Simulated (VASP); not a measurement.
Wanted: the native input for a VASP 6.6.1 run.

- Task: single point
- Functional: PBEsol
- Potentials or basis: VASP PAW PBE potentials, release 64 (Ta_pv, N)
- Cutoff: 520 eV
- k mesh: 18 × 18 × 18
- Occupations: gaussian, width 0.15 eV
- Spin: no spin polarisation
- Dipole correction: no
- Further INCAR settings: ALGO = Normal; EDIFF = 1e-06; NBANDS = 15

The structure of TaN lies in POSCAR:

```
TaN
1.0
   -0.2187443640      2.1874436400      2.1583506396
    1.9686992760      0.0000000000      1.9396062756
    2.1874436400      2.1874436400     -0.2187443640
Ta N
1 1
Direct
    0.5000000000      0.5000000000      0.5000000000
    0.0000000000      0.0000000000      0.0000000000
```

This cell differs from its parent crystal: engineering shear strain xz -0.2000, normal strain along z -0.0133.

The input as run:

INCAR

```
SYSTEM = TaN
PREC = Accurate
ENCUT = 520
EDIFF = 1E-6
ISMEAR = 0
SIGMA = 0.15
LREAL = .False.
LASPH = .True.
NELM = 80
ALGO = Normal
ISIF = 2
LWAVE = .False.
LCHARG = .True.
GGA = PS
LELF = .True.
LVHAR = .True.
NBANDS = 15
```

KPOINTS

```
Automatic mesh
0
Gamma
  18 18 18
  0 0 0
```

Potentials or basis: VASP PAW PBE potentials, release 64 (Ta_pv, N).

The run is started by

```sh
$ cat potpaw_PBE.64/Ta_pv/POTCAR potpaw_PBE.64/N/POTCAR > POTCAR
$ mpirun -np 1 vasp_std > vasp.out
```

It gave:

```
Pressure               : 11.3 GPa
Band gap on the k mesh : zero (bands 8 and 9 overlap by 4.08 eV)
```

Caveat: the cell differs from its parent crystal (engineering shear strain xz -0.2000, normal strain along z -0.0133); the stress differs along the axes, from -2 to 22 GPa; the PAW data sets were made with another functional, which shifts forces and pressure a little; spin-orbit coupling is left out, which moves the levels of the heavy elements.

It took 3.4 min on 1 thread of AMD EPYC 9R45 96-Core Processor (Zen 5), with other jobs on the host, peak memory 0.52 GiB.
